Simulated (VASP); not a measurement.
Wanted: the native input for a VASP 6.6.1 run.

```
Task                   : relaxation of cell and atoms
Functional             : PBE
Potentials or basis    : VASP PAW PBE potentials, release 64 (Be, H)
Cutoff                 : 600 eV
k mesh                 : 3 × 6 × 6
Occupations            : gaussian, width 0.15 eV
Spin                   : no spin polarisation
Dipole correction      : no
Further INCAR settings : ALGO = Normal; EDIFF = 1e-07; IBRION = 2; EDIFFG = -0.08; NSW = 36; ISIF = 3
```

The structure of BeH2 lies in POSCAR:

```
BeH2
1.0
    4.3125853500      0.0000000000      0.0000000000
    0.0000000000      1.4693181200      2.0869673100
    0.0000000000     -1.4693181200      2.0869673100
Be H
1 2
Direct
    0.5000000000      0.8680468300      0.8680468300
    0.0000000000      0.7707342300      0.2914718100
    0.0000000000      0.2914718100      0.7707342300
```

The cell was generated, and may not be a known phase.

The input as run:

INCAR

```
  PREC = Accurate
  ENCUT = 600
  EDIFF = 1E-7
  ISMEAR = 0
  SIGMA = 0.15
  LREAL = F
  LASPH = T
  NELM = 120
  ALGO = Normal
  ISIF = 3
  LWAVE = F
  LCHARG = F
  GGA = PE
  IBRION = 2
  NSW = 36
  EDIFFG = -0.08
  GGA_COMPAT = F
  NELMIN = 4
```

KPOINTS

```
Automatic mesh
0
Gamma
  3 6 6
```

Potentials or basis: VASP PAW PBE potentials, release 64 (Be, H).

Run with:

```sh
$ cat potpaw_PBE.64/Be/POTCAR potpaw_PBE.64/H/POTCAR > POTCAR
$ mpirun -np 1 vasp_std > vasp.out
```

It gave:

The relaxed volume is 8.99 Å³/atom. The relaxed cell is a = 5.994 Å, b = 2.278 Å, c = 2.278 Å, α = 60.15°, β = 90.00°, γ = 90.00°. The space group after relaxing (to 0.1 Å) is Amm2 (No. 38). The energy gained by relaxing is 714.7 meV/atom. The ionic steps are 22 and the pressure after relaxing is -0.4 GPa. The band gap on the k mesh is zero (bands 2 and 3 overlap by 3.76 eV).

Caveat: the k points lie up to 0.53 Å⁻¹ apart in the final cell, too coarse for converged energies and pressures of a metal; a cell axis changed by over 15 % at a fixed basis, so the end point is rough.

It took 64 s on 1 thread of Intel(R) Xeon(R) Processor (Emerald Rapids), with other jobs on the host, peak memory 0.14 GiB.
